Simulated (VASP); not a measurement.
Set up this calculation in VASP 6.6.1, as the native input.

- Task: single point
- Functional: PBE
- Dispersion: D3(BJ)
- Potentials or basis: VASP PAW PBE potentials, release 64 (Se, Pt)
- Cutoff: 400 eV
- k mesh: 9 × 9 × 1
- Occupations: gaussian, width 0.05 eV
- Spin: no spin polarisation
- Dipole correction: yes
- Further INCAR settings: ALGO = Normal; EDIFF = 1e-06; NBANDS = 31; NELMDL = -8

The structure of PtSe2 lies in POSCAR:

```
PtSe2
1.0
    3.7070357926      0.0000000000      0.0000000000
   -1.8535178963      3.2103871691      0.0000000000
    0.0000000000      0.0000000000     22.7981614598
Se Pt
4 2
Direct
    0.6666666667      0.3333333333      0.1973843377
    0.3333333333      0.6666666667      0.3135814589
    0.6666666667      0.3333333333      0.4719275609
    0.3333333333      0.6666666667      0.5881246820
    0.0000000000      0.0000000000      0.2554828983
    0.0000000000      0.0000000000      0.5300261215
```

This cell differs from its parent crystal: layers slid over each other.

The input as run:

INCAR

```
SYSTEM = PtSe2
  ALGO = Normal
  DIPOL = 0.5 0.5 0.393
  EDIFF = 1E-6
  ENCUT = 400
  GGA = PE
  GGA_COMPAT = .False.
  IDIPOL = 3
  ISIF = 2
  ISMEAR = 0
  IVDW = 12
  LASPH = .True.
  LCHARG = .False.
  LDIPOL = .True.
  LREAL = .False.
  LWAVE = .False.
  NBANDS = 31
  NELM = 120
  NELMDL = -8
  PREC = Accurate
  SIGMA = 0.05
```

KPOINTS

```
k-points
0
Gamma
  9 9 1
  0 0 0
```

Potentials or basis: VASP PAW PBE potentials, release 64 (Se, Pt).

Launch:

```bash
$ cat potpaw_PBE.64/Se/POTCAR potpaw_PBE.64/Pt/POTCAR > POTCAR
$ mpirun -np 1 vasp_std > vasp.out
```

It gave:

The largest force is 0.081 eV/Å, the band gap on the k mesh is 1.06 eV (least direct gap 1.24 eV) and the dispersion energy per atom is -0.341 eV.

Caveat: the cell differs from its parent crystal (layers slid over each other); spin-orbit coupling is left out, which moves the levels of the heavy elements.

It took 120 s on 1 thread of Intel Xeon 8481C, with other jobs on the host, peak memory 0.3 GiB.
